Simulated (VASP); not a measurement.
# Au (Fm-3m) in VASP: relaxation of cell and atoms with PBE

Aim: the relaxation of cell and atoms of Au with PBE.

Everything below comes from runs of VASP 6.6.1. Logs are shortened: lines on timing, memory, paths and dates and some standing lists are left out, and cuts for length are marked.

## 1. The cell of the first run

The structure is cubic, space group Fm-3m (No. 225). Conventional cell: a = 4.166 Å, b = 4.166 Å, c = 4.166 Å, α = 90.00°, β = 90.00°, γ = 90.00°. Within 3.9 Å of Au (site symmetry m-3m) lie 12 Au at 2.95 Å.

## 2. Relaxation of cell and atoms, PBE

The input, INCAR:

```
SYSTEM = Au
PREC = Accurate
ENCUT = 500
EDIFF = 1E-7
ISMEAR = 0
SIGMA = 0.1
LREAL = .False.
LASPH = .True.
NELM = 120
ALGO = Normal
ISIF = 3
LWAVE = .False.
LCHARG = .False.
GGA = PE
IBRION = 2
NSW = 100
EDIFFG = -0.002
GGA_COMPAT = .False.
NELMIN = 4
```

The input, KPOINTS:

```
Automatic mesh
0
Gamma
  18 18 18
  0 0 0
```

The input, POSCAR:

```
Au
1.0
    0.0000000000      2.0828567332      2.0828567332
    2.0828567332      0.0000000000      2.0828567332
    2.0828567332      2.0828567332      0.0000000000
Au
1
Direct
    0.0000000000      0.0000000000      0.0000000000
```

Potentials or basis: VASP PAW PBE potentials, release 64 (Au).

Command:

```console
$ cat potpaw_PBE.64/Au/POTCAR > POTCAR
$ mpirun -np 1 vasp_std > vasp.out
```

OUTCAR:

```text
SYSTEM = Au
   PREC = Accurate
   ENCUT = 500
   EDIFF = 1E-7
   ISMEAR = 0
   LREAL = .False.
   LASPH = .True.
   NELM = 120
   ISIF = 3
   GGA = PE
   IBRION = 2
   NSW = 100
   EDIFFG = -0.002
   NELMIN = 4

 ion  position               nearest neighbor table
   1  0.000  0.000  0.000-

  LATTYP: Found a face centered cubic cell.
 ALAT       =     4.1657134664

  Lattice vectors:

 A1 = (   0.0000000000,   2.0828567332,   2.0828567332)
 A2 = (   2.0828567332,   0.0000000000,   2.0828567332)
 A3 = (   2.0828567332,   2.0828567332,   0.0000000000)

Analysis of symmetry for initial positions (statically):
=====================================================================
 Subroutine PRICEL returns:
 Original cell was already a primitive cell.

 Routine SETGRP: Setting up the symmetry group for a
 face centered cubic supercell.

 Subroutine GETGRP returns: Found 48 space group operations
 (whereof 48 operations were pure point group operations)
 out of a pool of 48 trial point group operations.

The static configuration has the point symmetry O_h .

Analysis of symmetry for dynamics (positions and initial velocities):
=====================================================================
 Subroutine PRICEL returns:
 Original cell was already a primitive cell.

 Routine SETGRP: Setting up the symmetry group for a
 face centered cubic supercell.

 Subroutine GETGRP returns: Found 48 space group operations
 (whereof 48 operations were pure point group operations)
 out of a pool of 48 trial point group operations.

The dynamic configuration has the point symmetry O_h .

 Subroutine INISYM returns: Found 48 space group operations
 (whereof 48 operations are pure point group operations),
 and found     1 'primitive' translations

----------------------------------------------------------------------------------------

                                     Primitive cell

  volume of cell :      18.0721

  direct lattice vectors                    reciprocal lattice vectors
     0.000000000  2.082856733  2.082856733    -0.240054917  0.240054917  0.240054917
     2.082856733  0.000000000  2.082856733     0.240054917 -0.240054917  0.240054917
     2.082856733  2.082856733  0.000000000     0.240054917  0.240054917 -0.240054917

  length of vectors
     2.945604241  2.945604241  2.945604241     0.415787313  0.415787313  0.415787313
[... 89 lines left out ...]
   PSTRESS=    0.0 pullay stress
   NELECT =      11.0000    total number of electrons
   NUPDOWN=      -1.0000    fix difference up-down
   EMIN   =  10.00;   EMAX   =-10.00  energy-range for DOS
   EFERMI =   0.00;   METHOD = LEGACY
   ISMEAR =     0;   SIGMA  =   0.10  broadening in eV -4-tet -1-fermi 0-gaus
   EFERMI_NEDOS =   21; number of points for ismear=-14 and -15
   IALGO  =     38    algorithm
   IMIX   =      4    mixing-type and parameters
     AMIX     =   0.40;   BMIX     =  1.00
     AMIX_MAG =   1.60;   BMIX_MAG =  1.00
  volume/ion in A,a.u.               =      18.07       121.96
  Fermi-wavevector in a.u.,A,eV,Ry     =   1.387404  2.621814 26.189723  1.924890
  Thomas-Fermi vector in A             =   2.511628
   LORBIT       =      0    0 simple, 1 ext, 2 COOP (PROOUT), +10 PAW based schemes
   GGA     = PE    functional components
   LHFCALC =     F    Hartree Fock is set to
   AEXX    =    0.0000 exact exchange contribution
   IVDW    =     0    specifies the selected vdW correction
   LEPSILON=     F    determine dielectric tensor
   LRPA    =     F    only Hartree local field effects (RPA)
 conjugate gradient relaxation of ions
 non-spin polarized calculation
 Gauss-broadening in eV      SIGMA  =   0.10
  energy-cutoff  :      500.00
  volume of cell :       18.07
 maximum number of plane-waves:       473
 NGX is ok and might be reduce to    24

--------------------------------------- Ionic step        1  -------------------------------------------

 number of electron      11.0000001 magnetization

 Free energy of the ion-electron system (eV)
  ---------------------------------------------------
  ext. energy  EPLUGINS =         0.00000000
  ---------------------------------------------------
  free energy    TOTEN  =        -3.22206842 eV

  energy without entropy =       -3.22081037  energy(sigma->0) =       -3.22143939

------------------------ aborting loop because EDIFF is reached ----------------------------------------

  FORCE on cell =-STRESS in cart. coord.  units (eV):
  Direction    XX          YY          ZZ          XY          YZ          ZX
  --------------------------------------------------------------------------------------
  -------------------------------------------------------------------------------------
  Total       -0.1134463     -0.1134463     -0.1134463      0.0000000      0.0000000     -0.0000000
  in kB      -10.0575643    -10.0575643    -10.0575643      0.0000000      0.0000000     -0.0000000
  external PRESSURE =     -10.0575643 kB  Pullay stress =       0.0000000 kB
[... 57 lines left out ...]
--------------------------------------- Ionic step        3  -------------------------------------------

 number of electron      11.0000002 magnetization

 Free energy of the ion-electron system (eV)
  ---------------------------------------------------
  ext. energy  EPLUGINS =         0.00000000
  ---------------------------------------------------
  free energy    TOTEN  =        -3.22248873 eV

  energy without entropy =       -3.22121948  energy(sigma->0) =       -3.22185411

 E-fermi :   8.5939     XC(G=0): -12.4108

 val. band max:        8.5790681962   @ k =   0.5000   0.2778   0.1111
 cond. band min:       8.6219758758   @ k =   0.5000   0.1667   0.0556
 fundamental gap:      0.0429076796
 Fermi energy:         8.5938791196

 k-point     1 :       0.0000    0.0000    0.0000
  band No.  band energies     occupation
      1      -0.6834      2.00000
      2       4.2156      2.00000
      3       4.2156      2.00000
      4       4.2156      2.00000
      5       5.5984      2.00000
      6       5.5984      2.00000
      7      23.2210      0.00000
      8      26.9246      0.00000
      9      26.9246      0.00000
[... 265 lines left out ...]
 k-point    24 :      -0.2222    0.0556    0.0000
  band No.  band energies     occupation
      1       1.0400      2.00000
      2       3.9852      2.00000
      3       4.4991      2.00000
      4       4.5315      2.00000
      5       5.5187      2.00000
      6       5.9582      2.00000
      7      19.8867      0.00000
      8      24.1369      0.00000
      9      26.6769      0.00000

 [... further k-points ...]
[... 5 lines left out ...]
  --------------------------------------------------------------------------------------
  -------------------------------------------------------------------------------------
  Total        0.0012274      0.0012274      0.0012274      0.0000000      0.0000000      0.0000000
  in kB        0.1096161      0.1096161      0.1096161      0.0000000      0.0000000      0.0000000
  external PRESSURE =       0.1096161 kB  Pullay stress =       0.0000000 kB
[... 16 lines left out ...]
  FREE ENERGIE OF THE ION-ELECTRON SYSTEM (eV)
  ---------------------------------------------------
  free  energy   TOTEN  =        -3.2224887342 eV

  energy  without entropy=       -3.2212194814  energy(sigma->0) =       -3.22185411

 reached required accuracy - stopping structural energy minimisation
```

OSZICAR:

```text
N       E                     dE             d eps       ncg     rms          rms(c)
DAV:   1     0.416136070798E+02    0.41614E+02   -0.56931E+03  3870   0.105E+03
DAV:   2    -0.311495285104E+01   -0.44729E+02   -0.41984E+02  3650   0.195E+02
DAV:   3    -0.348214950005E+01   -0.36720E+00   -0.36695E+00  4163   0.185E+01
[... 21 lines left out ...]
DAV:   2    -0.322291828539E+01    0.10043E-01   -0.34587E-02  3545   0.179E+00    0.250E-01
DAV:   3    -0.322249439146E+01    0.42389E-03   -0.20123E-03  3618   0.410E-01    0.188E-01
DAV:   4    -0.322248846898E+01    0.59225E-05   -0.69943E-05  3725   0.742E-02    0.412E-03
DAV:   5    -0.322248873202E+01   -0.26304E-06   -0.18711E-06  3922   0.121E-02    0.116E-03
DAV:   6    -0.322248873419E+01   -0.21639E-08   -0.11413E-07  3712   0.367E-03
   3 F= -.32224887E+01 E0= -.32218541E+01  d E =-.420313E-03
```

CONTCAR:

```text
Au
   1.00000000000000
     0.0000000000000000    2.0777695964565588    2.0777695964565588
     2.0777695964565588    0.0000000000000000    2.0777695964565588
     2.0777695964565588    2.0777695964565588    0.0000000000000000
  Au
     1
Direct
     0.0000000000000000    0.0000000000000000    0.0000000000000000

  0.00000000E+00  0.00000000E+00  0.00000000E+00
```

Wall time 80 s (1 thread of Intel Xeon (Emerald Rapids), shared host); peak memory 0.17 GiB.

Results:

```yaml
Free_energy: -3.2225 eV
Relaxed_volume: 17.94 Å³/atom
Relaxed_cell: a = 2.938 Å, b = 2.938 Å, c = 2.938 Å, α = 60.00°, β = 60.00°, γ = 60.00°
Space_group_after_relaxing_to_0.1_Å: Fm-3m (No. 225)
Energy_gained_by_relaxing: 0.4 meV/atom
Ionic_steps: 3
Pressure_after_relaxing: 0.0 GPa
Band_gap_on_the_k_mesh: zero (an odd number of electrons rules out a gap without spin polarisation)
```

The path:
| step | energy change (eV) | largest force (eV/Å) | pressure (GPa) | volume (Å³) |
| --- | --- | --- | --- | --- |
| 1 | 0.0000 | 0.0000 | -1.01 | 18.07 |
| 2 | 0.0002 | 0.0000 | 1.34 | 17.78 |
| 3 | -0.0004 | 0.0000 | 0.01 | 17.94 |

Final structure:
```xyz
1
Lattice="0.0000 2.0778 2.0778 2.0778 0.0000 2.0778 2.0778 2.0778 0.0000" Properties=species:S:1:pos:R:3 pbc="T T T"
Au    0.0000    0.0000    0.0000
```

Levels at points of the mesh, in eV from the Fermi level:
```tsv
k point	band 3	band 4	band 5	band 6	band 7	band 8	band 9
(0.00, 0.00, 0.00)	-4.38	-4.38	-3.00	-3.00	14.63	18.33	18.33
(0.50, 0.00, 0.00)	-4.41	-1.90	-1.90	-0.67	2.85	14.07	16.79
(0.50, 0.50, 0.00)	-1.94	-1.61	-1.61	1.21	5.41	9.91	9.91
```

Caveat: spin-orbit coupling is left out, which moves the levels of the heavy elements.

The gap in the log of VASP goes by the Fermi energy; the results here count the filled bands.